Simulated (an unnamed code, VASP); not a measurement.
## One calculation of Ta7Ti, two programs

```
Ti Ta
1.0
     0.00000    4.20538    4.20538
     4.20538    0.00000    4.20538
     4.20538    4.20538    0.00000
Ti Ta
1 7
Cartesian
  4.2054 4.2054 4.2054
  0.0000 2.1027 2.1027
  4.2054 2.1027 2.1027
  2.1027 0.0000 2.1027
  2.1027 4.2054 2.1027
  2.1027 2.1027 0.0000
  2.1027 2.1027 4.2054
  0.0000 0.0000 0.0000
```

Alike in both runs: functional PBE; k mesh 3 × 3 × 3; occupations gaussian, width 0.2 eV; no spin polarisation.

The unnamed code relaxed the structure, and its values are those at the end. VASP's run is a single point on that final structure, the one shown.

|  | VASP | unnamed code |
| --- | --- | --- |
| version | VASP 6.6.1 | unnamed code |
| potentials or method | VASP PAW PBE potentials, release 64 (Ti_sv, Ta_pv) | scalar-relativistic, plane waves, PAW |
| plane-wave cutoff (eV) | 500 | 420 |
| valence electrons in the cell | 89 | 103 |

|  | VASP | unnamed code | unnamed code less VASP |
| --- | --- | --- | --- |
| gap on the k mesh at the Fermi level (eV) | none | none | - |
| pressure (GPa) | 0.0 | 0.0 | +0.01 |

A gap of «none» marks a metal or a gap that the smearing closes. VASP's potentials hold 89 valence electrons a cell and the unnamed code's 103, so a difference there can come from the potentials and not from the codes.

The k mesh is coarse, so the values compare programs but aren't converged. Neither program's run includes spin-orbit coupling.

Time and hardware:

|  | unnamed code | VASP |
| --- | --- | --- |
| wall time | 11 s | not given |
| run on | 1 thread | 1 core |
| processor | AMD EPYC 7R43 (Zen 3) | Intel Xeon 8481C |
| launch command | `dft run input.yaml --threads 1 --pin off --max-ram 2560MiB --backend cpu --events-out ev --progress --plain --runs-dir out` | `mpirun -np 1 vasp_std > vasp.out` |

Each run was timed once on a host shared with other jobs, which can slow it. The unnamed code's time covers its whole relaxation, of 5 steps. The unnamed code was a development build. These times show the scale of the cost.
